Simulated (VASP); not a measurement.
ZrB: single point with r2SCAN

ZrB:

```
Zr B
1.0
     0.00000    2.47202    2.47202
     2.47202    0.00000    2.47202
     2.47202    2.47202    0.00000
Zr B
1 1
Direct
  0.50000 0.50000 0.50000
  0.00000 0.00000 0.00000
```

```
Program                : VASP 6.6.1
Task                   : single point
Functional             : r2SCAN
Potentials or basis    : VASP PAW PBE potentials, release 64 (Zr_sv, B)
Cutoff                 : 550 eV
k mesh                 : 8 × 8 × 8
Occupations            : gaussian, width 0.05 eV
Spin                   : no spin polarisation
Dipole correction      : no
Further INCAR settings : ALGO = Normal; EDIFF = 1e-06; NBANDS = 14
```

```yaml
Pressure: -3.1 GPa
Band_gap_on_the_k_mesh: zero (an odd number of electrons rules out a gap without spin polarisation)
```

Levels at points of the mesh, in eV from the Fermi level:
```
           k point  band 5  band 6  band 7  band 8  band 9  band 10  band 11  band 12
(0.00, 0.00, 0.00)   -8.58    1.96    1.96    1.96    3.19     3.19     3.53     3.53
(0.50, 0.00, 0.00)   -4.72   -3.93   -1.20   -1.20    5.03     5.03     6.34     7.70
(0.50, 0.50, 0.00)   -6.56   -1.01   -0.66    2.04    2.04     4.59     5.94     5.94
```

Run time: 75 s on 1 thread of Intel Xeon 8481C, with other jobs on the host, peak memory 0.17 GiB.

Caveat: the cell stands under tension; the PAW data sets were made with another functional, which shifts forces and pressure a little; an odd number of electrons without spin polarisation forces a metal; a magnetic or distorted state may lie lower.
